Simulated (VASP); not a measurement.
Set up this calculation in VASP 6.6.1, as the native input.

```yaml
Task: single point
Functional: PBE
Potentials_or_basis: VASP PAW PBE potentials, release 64 (Si, As)
Cutoff: 520 eV
k_mesh: 12 × 12 × 8
Occupations: gaussian, width 0.1 eV
Spin: no spin polarisation
Dipole_correction: no
Further_INCAR_settings: ALGO = Normal; EDIFF = 1e-06; NBANDS = 24
```

The structure of SiAs5 lies in POSCAR:

```
SiAs5
1.0
    5.1336420955      0.0000000000      0.0000000000
   -2.5668210478      4.4458644686      0.0000000000
    0.0000000000      0.0000000000      5.0962629808
Si As
1 5
Direct
    0.0000000000      0.0000000000      0.5000000000
    0.7104102070      0.0000000000      0.0000000000
    0.0000000000      0.7104102070      0.0000000000
    0.2895897930      0.2895897930      0.0000000000
    0.3333333333      0.6666666667      0.5000000000
    0.6666666667      0.3333333333      0.5000000000
```

The cell was generated, and may not be a known phase.

One way to write it, as run:

INCAR

```
  ALGO = Normal
  EDIFF = 1E-6
  ENCUT = 520
  GGA = PE
  ISIF = 2
  ISMEAR = 0
  LASPH = T
  LCHARG = F
  LREAL = F
  LWAVE = F
  NBANDS = 24
  NELM = 100
  PREC = Accurate
  SIGMA = 0.1
```

KPOINTS

```
k-points
0
Gamma
  12 12 8
```

Potentials or basis: VASP PAW PBE potentials, release 64 (Si, As).

Run with:

```console
$ cat potpaw_PBE.64/Si/POTCAR potpaw_PBE.64/As/POTCAR > POTCAR
$ mpirun -np 1 vasp_std > vasp.out
```

It gave:

```yaml
Pressure: 0.1 GPa
Largest_force: 0.041 eV/Å
Band_gap_on_the_k_mesh: zero (an odd number of electrons rules out a gap without spin polarisation)
```

Caveat: an odd number of electrons without spin polarisation forces a metal; a magnetic or distorted state may lie lower.

It took 76 s on 1 thread of Intel(R) Xeon(R) 6975P-C (Granite Rapids), with other jobs on the host, peak memory 0.38 GiB.
